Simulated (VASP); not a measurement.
Input of a VASP 6.6.1 run:

Contents of INCAR:

```
PREC     = Accurate       # precision mode
ENCUT    = 520            # plane-wave cutoff, eV
EDIFF    = 1E-6           # SCF threshold, eV
ISMEAR   = -1             # smearing method
SIGMA    = 0.02           # smearing width, eV
LREAL    = False          # projectors in reciprocal space
LASPH    = True           # aspherical terms in the spheres
NELM     = 60             # most SCF steps
ALGO     = Normal         # electronic algorithm
ISIF     = 2              # what is computed and relaxed
LWAVE    = False          # write WAVECAR
LCHARG   = True           # write CHGCAR
GGA      = PS             # functional
LELF     = True           # ELF
LVHAR    = True         
NBANDS   = 28             # bands
```

KPOINTS

```
Automatic mesh
0
Gamma
  6 6 4
```

The input POSCAR:

```
PbO
1.0
    4.1707561058      0.0000000000      0.0000000000
   -2.0853780529      3.6119807406      0.0000000000
    0.0000000000      0.0000000000      5.5983243765
Pb O
2 2
Direct
    0.3333333333      0.6666666667     -0.0210792168
    0.6666666667      0.3333333333      0.4789207832
    0.3333333333      0.6666666667      0.3960792168
    0.6666666667      0.3333333333      0.8960792168
```

Potentials or basis: VASP PAW PBE potentials, release 64 (Pb_d, O).

Run with:

```bash
$ cat potpaw_PBE.64/Pb_d/POTCAR potpaw_PBE.64/O/POTCAR > POTCAR
$ mpirun -np 1 vasp_std > vasp.out
```

Q: Predict the band gap on the k mesh.

A: 1.79 eV (least direct gap 1.97 eV).

Q: Estimate the largest force.

A: 0.014 eV/Å.

Q: What does it give for the pressure?

A: 0.0 GPa.

Stress tensor (GPa, compression positive):
```
-0.04  0.00  0.00
 0.00 -0.04  0.00
 0.00  0.00  0.04
```

Caveat: the structure was generated, so it needn't be the stable form of PbO; the PAW data sets were made with another functional, which shifts forces and pressure a little; spin-orbit coupling is left out, which moves the levels of the heavy elements. A k mesh can miss the band edges.

Time and hardware: the PBEsol single point behind this (4 atoms in its input) took 33 s of wall time on one MPI rank of Intel Xeon Platinum 8259CL (Skylake/Cascade Lake). The host was shared, so the time is rough.
